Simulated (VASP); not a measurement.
Input of a VASP 6.6.1 run:

File INCAR:

```
SYSTEM = Mg3Sb2
PREC = Accurate ; ENCUT = 600
EDIFF = 1E-6 ; ISMEAR = -1
SIGMA = 0.05 ; LREAL = .False.
LASPH = .True. ; NELM = 120
ALGO = Normal ; ISIF = 2
LWAVE = .False. ; LCHARG = .False.
GGA = PS ; NBANDS = 16
GGA_COMPAT = .False.
```

File KPOINTS:

```
regular mesh
0
Gamma
  7 7 4
  0 0 0
```

POSCAR

```
Mg3Sb2
1.0
    4.6422963883      0.0000000000      0.0000000000
   -2.3211481942      4.0203466041      0.0000000000
    0.0000000000      0.0000000000      7.3393267213
Sb Mg
2 3
Direct
    0.6666666667      0.3333333333      0.7650000000
    0.3333333333      0.6666666667      0.2350000000
    0.0000000000      0.0000000000      0.0000000000
    0.6666666667      0.3333333333      0.3700000000
    0.3333333333      0.6666666667      0.6300000000
```

Potentials or basis: VASP PAW PBE potentials, release 64 (Sb, Mg).

Launch:

```bash
$ cat potpaw_PBE.64/Sb/POTCAR potpaw_PBE.64/Mg/POTCAR > POTCAR
$ mpirun -np 1 vasp_std > vasp.out
```

Problem. Estimate the pressure.

Solution. -2.0 GPa.

Problem. Estimate the largest force.

Solution. 0.344 eV/Å.

Problem. What does it give for the band gap on the k mesh?

Solution. 0.29 eV, indirect (least direct gap 0.91 eV).

Stress tensor (GPa, compression positive):
```
-2.23  0.00  0.00
 0.00 -2.23  0.00
 0.00  0.00 -1.57
```

Caveat: the PAW data sets were made with another functional, which shifts forces and pressure a little; spin-orbit coupling is left out, which moves the levels of the heavy elements. A k mesh can miss the band edges.

Run time: the PBEsol single point behind this (5 atoms in its input) took 65 s of wall time on one MPI rank of Intel Xeon Platinum 8175M (Skylake/Cascade Lake). The host was shared, so the time is rough.
